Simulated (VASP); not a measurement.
# Si2NiPt (P4mm) in VASP: a series of runs

Si2NiPt is run at these levels: PBE, r2SCAN; tasks: single point.

Program: VASP 6.6.1. These are calculated values, not measurements. Logs are shortened: lines on timing, memory, paths and dates and some standing lists are left out, and cuts for length are marked.

### 1 The cell of the first run

Symmetry: P4mm, No. 99, tetragonal system. Conventional cell: a = 3.308 Å, b = 3.308 Å, c = 4.885 Å, α = 90.00°, β = 90.00°, γ = 90.00°. Within 3.1 Å of Si (site symmetry 4mm) lie 2 Ni at 2.32 to 2.57 Å and 4 Pt at 2.52 Å and 4 Si at 2.80 Å. Si (site symmetry 4mm) has 2 Pt at 2.42 to 2.46 Å and 4 Ni at 2.47 Å and 8 Si at 2.80 to 3.31 Å within 3.4 Å. Ni (site symmetry 4mm) has 6 Si at 2.32 to 2.57 Å and 4 Pt at 2.86 Å within 3.1 Å. Pt (site symmetry 4mm) has 6 Si at 2.42 to 2.52 Å and 4 Ni at 2.86 Å and 4 Pt at 3.31 Å within 3.4 Å.

### 2 Single point, PBE

Input file INCAR:

```
SYSTEM = Si2NiPt
  PREC = Accurate
  ENCUT = 520
  EDIFF = 1E-6
  ISMEAR = 0
  SIGMA = 0.1
  LREAL = .False.
  LASPH = .True.
  NELM = 80
  ALGO = Normal
  ISIF = 2
  LWAVE = .False.
  LCHARG = .False.
  GGA = PE
  NBANDS = 22
```

Input file KPOINTS:

```
Automatic mesh
0
Gamma
  14 14 10
  0 0 0
```

Input file POSCAR:

```
Si2NiPt
1.0
    3.3084777967      0.0000000000      0.0000000000
    0.0000000000      3.3084777967      0.0000000000
    0.0000000000      0.0000000000      4.8846869235
Si Ni Pt
2 1 1
Direct
    0.5000000000      0.5000000000      0.8502560018
    0.0000000000      0.0000000000      0.1645758067
    0.5000000000      0.5000000000      0.3245628961
    0.0000000000      0.0000000000      0.6606052954
```

Potentials or basis: VASP PAW PBE potentials, release 64 (Si, Ni, Pt).

The run is started by

```console
> cat potpaw_PBE.64/Si/POTCAR potpaw_PBE.64/Ni/POTCAR potpaw_PBE.64/Pt/POTCAR > POTCAR
> mpirun -np 1 vasp_std > vasp.out
```

OUTCAR:

```text
SYSTEM = Si2NiPt
   PREC = Accurate
   ENCUT = 520
   EDIFF = 1E-6
   ISMEAR = 0
   LREAL = .False.
   LASPH = .True.
   NELM = 80
   ISIF = 2
   GGA = PE

 ion  position               nearest neighbor table
   1  0.500  0.500  0.850-   3 2.32   4 2.52   4 2.52   4 2.52   4 2.52   3 2.57   2 2.80   2 2.80
                             2 2.80   2 2.80
   2  0.000  0.000  0.165-   4 2.42   4 2.46   3 2.47   3 2.47   3 2.47   3 2.47   1 2.80   1 2.80
                             1 2.80   1 2.80
   3  0.500  0.500  0.325-   1 2.32   2 2.47   2 2.47   2 2.47   2 2.47   1 2.57   4 2.86   4 2.86
                             4 2.86   4 2.86
   4  0.000  0.000  0.661-   2 2.42   2 2.46   1 2.52   1 2.52   1 2.52   1 2.52   3 2.86   3 2.86
                             3 2.86   3 2.86

  LATTYP: Found a simple tetragonal cell.
 ALAT       =     3.3084777967
 C/A-ratio  =     1.4764152047

  Lattice vectors:

 A1 = (   3.3084777967,   0.0000000000,   0.0000000000)
 A2 = (   0.0000000000,   3.3084777967,   0.0000000000)
 A3 = (   0.0000000000,   0.0000000000,   4.8846869235)

Analysis of symmetry for initial positions (statically):
=====================================================================
 Subroutine PRICEL returns:
 Original cell was already a primitive cell.

 Routine SETGRP: Setting up the symmetry group for a
 simple tetragonal supercell.

 Subroutine GETGRP returns: Found  8 space group operations
 (whereof  8 operations were pure point group operations)
 out of a pool of 16 trial point group operations.

The static configuration has the point symmetry C_4v.

Analysis of symmetry for dynamics (positions and initial velocities):
=====================================================================
 Subroutine PRICEL returns:
 Original cell was already a primitive cell.

 Routine SETGRP: Setting up the symmetry group for a
 simple tetragonal supercell.

 Subroutine GETGRP returns: Found  8 space group operations
 (whereof  8 operations were pure point group operations)
 out of a pool of 16 trial point group operations.

The dynamic configuration has the point symmetry C_4v.

 Subroutine INISYM returns: Found  8 space group operations
 (whereof  8 operations are pure point group operations),
 and found     1 'primitive' translations

----------------------------------------------------------------------------------------

                                     Primitive cell

  volume of cell :      53.4679

  direct lattice vectors                    reciprocal lattice vectors
     3.308477797  0.000000000  0.000000000     0.302253804  0.000000000  0.000000000
     0.000000000  3.308477797  0.000000000     0.000000000  0.302253804  0.000000000
     0.000000000  0.000000000  4.884686924     0.000000000  0.000000000  0.204721411

  length of vectors
     3.308477797  3.308477797  4.884686924     0.302253804  0.302253804  0.204721411

  position of ions in fractional coordinates (direct lattice)
     0.500000000  0.500000000  0.850256002
     0.000000000  0.000000000  0.164575807
     0.500000000  0.500000000  0.324562896
     0.000000000  0.000000000  0.660605295

  ion indices of the primitive-cell ions
   primitive index   ion index
                 1           1
                 2           2
                 3           3
                 4           4

----------------------------------------------------------------------------------------

 KPOINTS: Automatic mesh

Automatic generation of k-mesh.
 Grid dimensions read from file:
 generate k-points for:   14   14   10

 Generating k-lattice:

  Cartesian coordinates                     Fractional coordinates (reciprocal lattice)
     0.021589557  0.000000000  0.000000000     0.071428571  0.000000000  0.000000000
     0.000000000  0.021589557  0.000000000     0.000000000  0.071428571  0.000000000
     0.000000000  0.000000000  0.020472141     0.000000000  0.000000000  0.100000000

  Length of vectors
     0.021589557  0.021589557  0.020472141

  Shift w.r.t. Gamma in fractional coordinates (k-lattice)
     0.000000000  0.000000000  0.000000000

 Subroutine IBZKPT returns following result:
 ===========================================

 Found    216 irreducible k-points:

 Following reciprocal coordinates:
            Coordinates               Weight
  0.000000  0.000000  0.000000      1.000000
  0.071429  0.000000  0.000000      4.000000
  0.142857  0.000000  0.000000      4.000000
  0.214286  0.000000  0.000000      4.000000
  0.285714  0.000000  0.000000      4.000000
  0.357143  0.000000  0.000000      4.000000
[... 16 lines left out ...]
  0.285714  0.214286  0.000000      8.000000
  0.357143  0.214286  0.000000      8.000000
 [... further k-points ...]
   k-points           NKPTS =    216   k-points in BZ     NKDIM =    216   number of bands    NBANDS=     22
   number of dos      NEDOS =    301   number of ions     NIONS =      4
   total plane-waves  NPLWV =  28224
   dimension x,y,z NGX =    28 NGY =   28 NGZ =   36
   dimension x,y,z NGXF=    56 NGYF=   56 NGZF=   72
   ions per type =               2   1   1
   NGX,Y,Z   is equivalent  to a cutoff of  14.07, 14.07, 12.25 a.u.
   NGXF,Y,Z  is equivalent  to a cutoff of  28.14, 28.14, 24.50 a.u.
 SYSTEM =  Si2NiPt
   PREC   = accura    normal or accurate (medium, high low for compatibility)
   ISTART =      0    job   : 0-new  1-cont  2-samecut
   ICHARG =      2    charge: 1-file 2-atom 10-const
   ISPIN  =      1    spin polarized calculation?
   LNONCOLLINEAR =      F non collinear calculations
   LSORBIT =      F    spin-orbit coupling
   LASPH  =      T    aspherical Exc in radial PAW
   ENCUT  =  520.0 eV  38.22 Ry    6.18 a.u.   6.15  6.15  9.08*2*pi/ulx,y,z
   NELM   =     80;   NELMIN=  2; NELMDL= -5     # of ELM steps
   EDIFF  = 0.1E-05   stopping-criterion for ELM
   LREAL  =      F    real-space projection
   EDIFFG = 0.1E-04   stopping-criterion for IOM
   NSW    =      0    number of steps for IOM
   IBRION =     -1    ionic relax: 0-MD 1-quasi-New 2-CG
   NFREE  =      0    steps in history (QN), initial steepest desc. (CG)
   ISIF   =      2    stress and relaxation
   ISYM   =      2    0-nonsym 1-usesym 2-fastsym
   POTIM  = 0.5000    time-step for ionic-motion
   TEBEG  =    0.0;   TEEND  =   0.0 temperature during run
   PSTRESS=    0.0 pullay stress
   NELECT =      28.0000    total number of electrons
   NUPDOWN=      -1.0000    fix difference up-down
   EMIN   =  10.00;   EMAX   =-10.00  energy-range for DOS
   EFERMI =   0.00;   METHOD = LEGACY
   ISMEAR =     0;   SIGMA  =   0.10  broadening in eV -4-tet -1-fermi 0-gaus
   EFERMI_NEDOS =   21; number of points for ismear=-14 and -15
   IALGO  =     38    algorithm
   IMIX   =      4    mixing-type and parameters
     AMIX     =   0.40;   BMIX     =  1.00
     AMIX_MAG =   1.60;   BMIX_MAG =  1.00
  volume/ion in A,a.u.               =      13.37        90.20
  Fermi-wavevector in a.u.,A,eV,Ry     =   1.319562  2.493610 23.691059  1.741244
  Thomas-Fermi vector in A             =   2.449451
   LORBIT       =      0    0 simple, 1 ext, 2 COOP (PROOUT), +10 PAW based schemes
   GGA     = PE    functional components
   LHFCALC =     F    Hartree Fock is set to
   AEXX    =    0.0000 exact exchange contribution
   IVDW    =     0    specifies the selected vdW correction
   LEPSILON=     F    determine dielectric tensor
   LRPA    =     F    only Hartree local field effects (RPA)
 non-spin polarized calculation
 Gauss-broadening in eV      SIGMA  =   0.10
  energy-cutoff  :      520.00
  volume of cell :       53.47
 maximum number of plane-waves:      1468
 NGX is ok and might be reduce to    28

 number of electron      27.9999998 magnetization

 Free energy of the ion-electron system (eV)
  ---------------------------------------------------
  ext. energy  EPLUGINS =         0.00000000
  ---------------------------------------------------
  free energy    TOTEN  =       -24.37632900 eV

  energy without entropy =      -24.37100594  energy(sigma->0) =      -24.37366747

 E-fermi :  11.2519     XC(G=0): -12.3061

 val. band max:       11.2498867767   @ k =   0.2143   0.2143   0.4000
 cond. band min:      11.2527519040   @ k =   0.4286   0.3571   0.5000
 fundamental gap:      0.0028651273
 Fermi energy:        11.2519295489

 k-point     1 :       0.0000    0.0000    0.0000
  band No.  band energies     occupation
      1      -2.3639      2.00000
      2       2.1687      2.00000
      3       4.7945      2.00000
      4       5.3943      2.00000
      5       6.5245      2.00000
      6       6.5245      2.00000
[... 14 lines left out ...]
     21      18.7128      0.00000
     22      20.4295      0.00000

 k-point     2 :       0.0714    0.0000    0.0000
  band No.  band energies     occupation
      1      -2.2934      2.00000
      2       2.2156      2.00000
      3       4.8027      2.00000
      4       5.3937      2.00000
      5       6.5280      2.00000
      6       6.5301      2.00000
[... 14 lines left out ...]
     21      18.8993      0.00000
     22      20.2918      0.00000

 k-point     3 :       0.1429    0.0000    0.0000
  band No.  band energies     occupation
      1      -2.0831      2.00000
      2       2.3435      2.00000
      3       4.7907      2.00000
      4       5.3887      2.00000
      5       6.5308      2.00000
      6       6.5537      2.00000
[... 14 lines left out ...]
     21      19.1081      0.00000
     22      20.5521      0.00000
[... 476 lines left out ...]
 k-point    23 :       0.2857    0.2143    0.0000
  band No.  band energies     occupation
      1      -0.6992      2.00000
      2       2.6702      2.00000
      3       4.9416      2.00000
      4       5.2531      2.00000
      5       5.6525      2.00000
      6       6.1757      2.00000
[... 14 lines left out ...]
     21      18.9626      0.00000
     22      20.5627      0.00000

 k-point    24 :       0.3571    0.2143    0.0000
  band No.  band energies     occupation
      1      -0.1507      2.00000
      2       2.3971      2.00000
      3       4.7843      2.00000
      4       5.1254      2.00000
      5       5.6698      2.00000
      6       6.0533      2.00000
[... 14 lines left out ...]
     21      18.6649      0.00000
     22      20.4583      0.00000

 [... further k-points ...]
[... 5 lines left out ...]
  --------------------------------------------------------------------------------------
  -------------------------------------------------------------------------------------
  Total       -0.0235013     -0.0235013      0.0210794      0.0000000      0.0000000      0.0000000
  in kB       -0.7042224     -0.7042224      0.6316488      0.0000000      0.0000000      0.0000000
  external PRESSURE =      -0.2589320 kB  Pullay stress =       0.0000000 kB

 VOLUME and BASIS-vectors are now :
 -----------------------------------------------------------------------------
  energy-cutoff  :      520.00
  volume of cell :       53.47
      direct lattice vectors                 reciprocal lattice vectors
     3.308477797  0.000000000  0.000000000     0.302253804  0.000000000  0.000000000
     0.000000000  3.308477797  0.000000000     0.000000000  0.302253804  0.000000000
     0.000000000  0.000000000  4.884686924     0.000000000  0.000000000  0.204721411

 POSITION                                       TOTAL-FORCE (eV/Angst)
 -----------------------------------------------------------------------------------
      1.65424      1.65424      4.15323         0.000000      0.000000     -0.005766
      0.00000      0.00000      0.80390         0.000000     -0.000000     -0.010864
      1.65424      1.65424      1.58539         0.000000     -0.000000      0.009738
      0.00000      0.00000      3.22685         0.000000     -0.000000      0.006891
 -----------------------------------------------------------------------------------
    total drift:                                0.000000      0.000000     -0.000495

  FREE ENERGIE OF THE ION-ELECTRON SYSTEM (eV)
  ---------------------------------------------------
  free  energy   TOTEN  =       -24.3763290048 eV

  energy  without entropy=      -24.3710059369  energy(sigma->0) =      -24.37366747
```

It took 3.5 min on 1 thread of Intel Xeon 8481C, shared host; peak memory 0.39 GiB.

What came out:

```yaml
Free_energy: -24.3763 eV
Pressure: 0.0 GPa
Largest_force: 0.011 eV/Å
Band_gap_on_the_k_mesh: zero (bands 14 and 15 overlap by 2.52 eV)
```

Forces on the atoms (eV/Å):
```
Si   0.000  0.000 -0.006
Si   0.000  0.000 -0.011
Ni   0.000  0.000  0.010
Pt   0.000  0.000  0.007
```

Stress tensor (GPa, compression positive):
```
-0.07  0.00  0.00
 0.00 -0.07  0.00
 0.00  0.00  0.06
```

Levels at points of the mesh, in eV from the Fermi level:
| k point | band 10 | band 11 | band 12 | band 13 | band 14 | band 15 | band 16 | band 17 | band 18 | band 19 |
| --- | --- | --- | --- | --- | --- | --- | --- | --- | --- | --- |
| (0.00, 0.00, 0.00) | -2.59 | -2.59 | -2.27 | -2.21 | -0.71 | -0.71 | 2.48 | 4.70 | 4.89 | 4.89 |
| (0.50, 0.00, 0.00) | -2.90 | -2.76 | -2.58 | -2.52 | -1.95 | 0.83 | 1.99 | 3.30 | 4.06 | 5.88 |
| (0.50, 0.50, 0.00) | -3.18 | -2.62 | -2.27 | -1.92 | -1.89 | 0.84 | 1.76 | 1.76 | 2.30 | 2.31 |
| (0.00, 0.00, 0.50) | -2.95 | -2.95 | -2.33 | 1.27 | 1.81 | 1.81 | 2.20 | 2.20 | 2.37 | 4.43 |
| (0.50, 0.00, 0.50) | -2.67 | -2.46 | -2.27 | -2.18 | -1.84 | 3.55 | 4.07 | 4.52 | 4.62 | 5.05 |
| (0.50, 0.50, 0.50) | -2.70 | -2.62 | -2.16 | -1.93 | -1.89 | -0.10 | -0.10 | 0.02 | 1.83 | 7.22 |

Caveat: spin-orbit coupling is left out, which moves the levels of the heavy elements. Spin polarisation is off, so any magnetic state and its effect on volume and gap are missing.

### 3 Single point, r2SCAN

POSCAR is that of step 2.

Input file INCAR.step1:

```
PREC     = Accurate       # precision mode
ENCUT    = 520            # plane-wave cutoff, eV
ISMEAR   = 0              # smearing method
SIGMA    = 0.1            # smearing width, eV
LREAL    = False          # projectors in reciprocal space
LASPH    = True           # aspherical terms in the spheres
NELM     = 80             # most SCF steps
NBANDS   = 22             # bands
GGA      = PE             # functional
ALGO     = Normal         # electronic algorithm
EDIFF    = 1E-4           # SCF threshold, eV
LWAVE    = True           # write WAVECAR
LCHARG   = False          # write CHGCAR
```

Input file INCAR.step2:

```
PREC     = Accurate       # precision mode
ENCUT    = 520            # plane-wave cutoff, eV
EDIFF    = 1E-7           # SCF threshold, eV
ISMEAR   = 0              # smearing method
SIGMA    = 0.1            # smearing width, eV
LREAL    = False          # projectors in reciprocal space
LASPH    = True           # aspherical terms in the spheres
NELM     = 80             # most SCF steps
ALGO     = Normal         # electronic algorithm
ISIF     = 2              # what is computed and relaxed
LWAVE    = False          # write WAVECAR
LCHARG   = False          # write CHGCAR
METAGGA  = R2SCAN         # meta-GGA
LMIXTAU  = True         
NBANDS   = 22             # bands
ISTART   = 1
```

Input file KPOINTS:

```
regular mesh
0
Gamma
  14 14 10
```

Potentials or basis: VASP PAW PBE potentials, release 64 (Si, Ni, Pt).

The run is started by

```console
> cat potpaw_PBE.64/Si/POTCAR potpaw_PBE.64/Ni/POTCAR potpaw_PBE.64/Pt/POTCAR > POTCAR
> cp INCAR.step1 INCAR
> mpirun -np 1 vasp_std > vasp.out
> cp INCAR.step2 INCAR
> mpirun -np 1 vasp_std > vasp.out
```

It took 14 min on 1 thread of Intel Xeon 8481C, shared host; peak memory 0.39 GiB.

It converged, with:

```yaml
Free_energy: -82.8345 eV
Pressure: -4.5 GPa
Largest_force: 0.084 eV/Å
Band_gap_on_the_k_mesh: zero (bands 14 and 15 overlap by 2.65 eV)
```

Forces in eV/Å, atoms in the order of the input:
```
Si   0.000  0.000 -0.043
Si   0.000  0.000  0.045
Ni   0.000  0.000 -0.084
Pt   0.000  0.000  0.081
```

Stress tensor (GPa, compression positive):
```
-3.59  0.00  0.00
 0.00 -3.59  0.00
 0.00  0.00 -6.20
```

Levels at points of the mesh, in eV from the Fermi level:
```tsv
k point	band 11	band 12	band 13	band 14	band 15	band 16	band 17	band 18
(0.00, 0.00, 0.00)	-2.74	-2.34	-2.33	-0.79	-0.79	2.83	5.15	5.17
(0.50, 0.00, 0.00)	-2.94	-2.79	-2.65	-2.14	0.90	2.18	3.45	4.25
(0.50, 0.50, 0.00)	-2.86	-2.44	-2.10	-2.05	0.86	1.83	1.83	2.57
(0.00, 0.00, 0.50)	-3.09	-2.40	1.65	1.86	1.86	2.28	2.28	2.43
(0.50, 0.00, 0.50)	-2.56	-2.40	-2.33	-2.03	3.71	4.28	4.73	5.16
(0.50, 0.50, 0.50)	-2.86	-2.29	-2.10	-2.04	-0.10	-0.10	0.04	2.00
```

Caveat: the cell stands under tension; the PAW data sets were made with another functional, which shifts forces and pressure a little; spin-orbit coupling is left out, which moves the levels of the heavy elements.
